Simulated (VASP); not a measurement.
Wanted: the native input for a VASP 6.6.1 run.

```yaml
Task: single point
Functional: PBE
Potentials_or_basis: VASP PAW PBE potentials, release 64 (Fe)
Cutoff: 520 eV
k_mesh: 17 × 17 × 10
Occupations: fermi-dirac, width 0.08 eV
Spin: no spin polarisation
Dipole_correction: no
Further_INCAR_settings: ALGO = Normal; EDIFF = 1e-06; NBANDS = 15
```

The structure of Fe lies in POSCAR:

```
Fe
1.0
    2.4661896480      0.0000000000      0.0000000000
   -1.2330948240      2.1357828857      0.0000000000
    0.0000000000      0.0000000000      3.8924920371
Fe
2
Direct
    0.3333333333      0.6666666667      0.2500000000
    0.6666666667      0.3333333333      0.7500000000
```

This cell differs from its parent crystal: volume scaled by 1.04.

The input as run:

INCAR

```
SYSTEM = Fe
ALGO = Normal ; EDIFF = 1E-6
ENCUT = 520 ; GGA = PE
ISIF = 2 ; ISMEAR = -1
LASPH = .TRUE. ; LCHARG = .FALSE.
LREAL = .FALSE. ; LWAVE = .FALSE.
NBANDS = 15 ; NELM = 60
PREC = Accurate ; SIGMA = 0.08
```

KPOINTS

```
k-points
0
G
  17 17 10
  0 0 0
```

Potentials or basis: VASP PAW PBE potentials, release 64 (Fe).

The run is started by

```console
$ cat potpaw_PBE.64/Fe/POTCAR > POTCAR
$ mpirun -np 1 vasp_std > vasp.out
```

It gave:

| Quantity | Value |
| --- | --- |
| Pressure | -1.8 GPa |
| Band gap on the k mesh | zero (band 8 reaches 7.66 eV, above the bottom of band 9 at 5.86 eV) |

Caveat: the run has no spin polarisation.

It took 30 s on 1 thread of Intel(R) Xeon(R) Platinum 8488C (Sapphire Rapids), with other jobs on the host, peak memory 0.17 GiB.
